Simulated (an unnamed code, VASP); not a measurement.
CdSn2Te3: VASP beside the unnamed code

Contents of INCAR:

```
SYSTEM = CdSn2Te3
  PREC = Accurate
  ENCUT = 600
  EDIFF = 1E-7
  ISMEAR = 0
  SIGMA = 0.1
  LREAL = .FALSE.
  LASPH = .TRUE.
  NELM = 100
  ALGO = Normal
  ISIF = 3
  LWAVE = .FALSE.
  LCHARG = .FALSE.
  GGA = PE
  IBRION = 2
  NSW = 100
  EDIFFG = -0.01
```

The input KPOINTS:

```
Automatic mesh
0
G
  6 6 6
  0 0 0
```

POSCAR

```
CdSn2Te3
1.0
    3.6946709703      2.1331192793      4.0452479427
   -3.6946709703      2.1331192793      4.0452479427
    0.0000000000     -4.2662385585      4.0452479427
Cd Sn Te
1 2 3
Direct
    0.5000000000      0.5000000000      0.5000000000
    0.8356467273      0.8356467273      0.8356467273
    0.1643532727      0.1643532727      0.1643532727
    0.0000000000      0.3362093346      0.6637906654
    0.3362093346      0.6637906654      0.0000000000
    0.6637906654      0.0000000000      0.3362093346
```

Input for the unnamed code:

```yaml
crystal:
  lattice:
    - [3.6946709703, 2.1331192793, 4.0452479427]
    - [-3.6946709703, 2.1331192793, 4.0452479427]
    - [0.0, -4.2662385585, 4.0452479427]
  atoms:
    - { symbol: Cd, position: [0.5, 0.5, 0.5] }
    - { symbol: Sn, position: [0.8356467273, 0.8356467273, 0.8356467273] }
    - { symbol: Sn, position: [0.1643532727, 0.1643532727, 0.1643532727] }
    - { symbol: Te, position: [0.0, 0.3362093346, 0.6637906654] }
    - { symbol: Te, position: [0.3362093346, 0.6637906654, 0.0] }
    - { symbol: Te, position: [0.6637906654, 0.0, 0.3362093346] }
basis:
  ecutwfc: 420
kpoints:
  mp_grid: { grid: [6, 6, 6] }
hamiltonian:
  xc: pbe
scf:
  occupations: { method: gaussian, width: 0.1 }
output:
  forces: true
  stress: true
  eigenvalues: true
relax:
  adjacent_minimum: "off"
  f_tol: 0.01
  max_steps: 80
  cell: { stress_tol: 0.05 }
```

Alike in both runs: task relaxation of cell and atoms; functional PBE; k mesh 6 × 6 × 6; occupations gaussian, width 0.1 eV; no spin polarisation.

|  | VASP | unnamed code |
| --- | --- | --- |
| version | VASP 6.6.1 | unnamed code |
| potentials or method | VASP PAW PBE potentials, release 64 (Cd, Sn_d, Te) | scalar-relativistic, plane waves, PAW |
| plane-wave cutoff (eV) | 600 | 420 |
| valence electrons in the cell | 58 | 96 |

```csv
,VASP,unnamed code,unnamed code less VASP
"gap on the k mesh at the Fermi level, each at its own relaxed structure (eV)",none,none,-
relaxed volume (Å³/atom),31.74,31.70,-0.042
relaxed length of the cell vector where the two differ most in proportion (Å),5.873,5.872,-0.0014
```

A gap of «none» marks a metal or a gap that the smearing closes. VASP's potentials hold 58 valence electrons a cell and the unnamed code's 96, so a difference there can come from the potentials and not from the codes.

Neither program's run includes spin-orbit coupling.

Run times:

|  | VASP | unnamed code |
| --- | --- | --- |
| wall time | not given | 146 s |
| run on | 1 core | 1 thread |
| processor | Intel Xeon 8259CL | Intel Xeon at 2.7 GHz |
| launch command | `mpirun -np 1 vasp_std > vasp.out` | `dft run input.yaml --threads 1 --pin off --max-ram 2560MiB --backend cpu --events-out ev --progress --plain --runs-dir out` |

Each time is that of a single run on a host shared with other jobs, which can slow it. The unnamed code's time covers its whole relaxation, of 3 steps. The unnamed code was a development build.
